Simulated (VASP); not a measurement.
Write the native input for VASP 6.6.1 that does the following.

* Task: single point
* Functional: PBEsol
* Potentials or basis: VASP PAW PBE potentials, release 64 (Zr_sv, C)
* Cutoff: 600 eV
* k mesh: 16 × 16 × 16
* Occupations: gaussian, width 0.1 eV
* Spin: no spin polarisation
* Dipole correction: no
* Further INCAR settings: ALGO = Normal; EDIFF = 1e-06; NBANDS = 15

The structure of ZrC lies in POSCAR:

```
ZrC
1.0
    0.0000000000      2.3345629349      2.3345629349
    2.3345629349      0.0000000000      2.3345629349
    2.3345629349      2.3345629349      0.0000000000
Zr C
1 1
Direct
    0.0000000000      0.0000000000      0.0000000000
    0.5000000000      0.5000000000      0.5000000000
```

One way to write it, as run:

INCAR

```
PREC     = Accurate       # precision mode
ENCUT    = 600            # plane-wave cutoff, eV
EDIFF    = 1E-6           # SCF threshold, eV
ISMEAR   = 0              # smearing method
SIGMA    = 0.1            # smearing width, eV
LREAL    = F              # projectors in reciprocal space
LASPH    = T              # aspherical terms in the spheres
NELM     = 120            # most SCF steps
ALGO     = Normal         # electronic algorithm
ISIF     = 2              # what is computed and relaxed
LWAVE    = F              # write WAVECAR
LCHARG   = F              # write CHGCAR
GGA      = PS             # functional
NBANDS   = 15             # bands
GGA_COMPAT= F
```

KPOINTS

```
regular mesh
0
Gamma
  16 16 16
```

Potentials or basis: VASP PAW PBE potentials, release 64 (Zr_sv, C).

Run with:

```bash
$ cat potpaw_PBE.64/Zr_sv/POTCAR potpaw_PBE.64/C/POTCAR > POTCAR
$ mpirun -np 1 vasp_std > vasp.out
```

It gave:

| Item | Value |
| --- | --- |
| Pressure | 0.3 GPa |
| Band gap on the k mesh | zero (bands 8 and 9 overlap by 1.33 eV) |

Caveat: the PAW data sets were made with another functional, which shifts forces and pressure a little.

It took 61 s on 1 thread of Intel Xeon 8259CL, with other jobs on the host, peak memory 0.21 GiB.
